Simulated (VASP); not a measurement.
A run of VASP 6.6.1:

Contents of INCAR:

```
  ALGO = Normal
  EDIFF = 1E-6
  EDIFFG = -0.04
  ENCUT = 600
  GGA = PE
  IBRION = 2
  ISIF = 3
  ISMEAR = 0
  LASPH = True
  LCHARG = False
  LREAL = False
  LWAVE = False
  NELM = 80
  NSW = 90
  PREC = Accurate
  SIGMA = 0.1
```

The input KPOINTS:

```
k-points
0
Gamma
  6 6 6
```

Contents of POSCAR:

```
TiSn2
1.0
   -2.1960342775      2.1960342775      3.6017220285
    2.1960342775     -2.1960342775      3.6017220285
    2.1960342775      2.1960342775     -3.6017220285
Ti Sn
1 2
Direct
    0.0000000000      0.0000000000      0.0000000000
    0.5930000000      0.5930000000      0.0000000000
    0.4070000000      0.4070000000      0.0000000000
```

Potentials or basis: VASP PAW PBE potentials, release 64 (Ti_sv, Sn_d).

Launch:

```bash
$ cat potpaw_PBE.64/Ti_sv/POTCAR potpaw_PBE.64/Sn_d/POTCAR > POTCAR
$ mpirun -np 1 vasp_std > vasp.out
```

Hardware: 1 thread of Intel(R) Xeon(R) 6975P-C (Granite Rapids), on a shared host.

Problem. How long does it take, and how much memory?

Solution. Run time: 15 min on 1 thread of Intel(R) Xeon(R) 6975P-C (Granite Rapids), on a shared host, peak memory 0.31 GiB. Counts: scf iterations 346, k points 30, ion steps 29.
